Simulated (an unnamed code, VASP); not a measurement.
# InSb2As3 in VASP and in the unnamed code

```
In Sb As
1.0
     4.28131    0.00000    0.00000
    -2.14066    3.70772    0.00000
     0.00000    0.00000   11.05735
In Sb As
1 2 3
Direct
  0.00000 0.00000 0.50000
  0.33333 0.66667 0.14321
  0.66667 0.33333 0.85679
  0.33333 0.66667 0.37675
  0.66667 0.33333 0.62325
  0.00000 0.00000 0.00000
```

Alike in both runs: functional PBE; k mesh 5 × 5 × 2; occupations gaussian, width 0.2 eV; no spin polarisation.

The unnamed code relaxed the structure, and its values are those at the end. VASP's run is a single point on that final structure, the one shown.

```csv
,VASP,unnamed code
version,VASP 6.6.1,unnamed code
potentials or method,"VASP PAW PBE potentials, release 64 (In_d, Sb, As)","scalar-relativistic, plane waves, PAW"
plane-wave cutoff (eV),500,420
valence electrons in the cell,38,88
```

The unnamed code gave:

- gap on the k mesh at the Fermi level (eV): none
- pressure (GPa): -0.3
- rms of the force components (eV/Å): 0.004

Problem. Estimate VASP's values.

Solution. gap on the k mesh at the Fermi level (eV): none; pressure (GPa): -0.3; rms of the force components (eV/Å): 0.010.

A gap of «none» marks a metal or a gap that the smearing closes. VASP's potentials hold 38 valence electrons a cell and the unnamed code's 88, so a difference there can come from the potentials and not from the codes.

Neither program's run includes spin-orbit coupling.

Run times:

- unnamed code: 23 s of wall time on 1 thread of an Intel Xeon Platinum 8488C (Sapphire Rapids), started by `dft run input.yaml --threads 1 --pin off --max-ram 2560MiB --backend cpu --events-out ev --progress --plain --runs-dir out`.

Each run was timed once on a host shared with other jobs, which can slow it. The unnamed code's time covers its whole relaxation, of 6 steps. The unnamed code was a development build. These times show the scale of the cost.
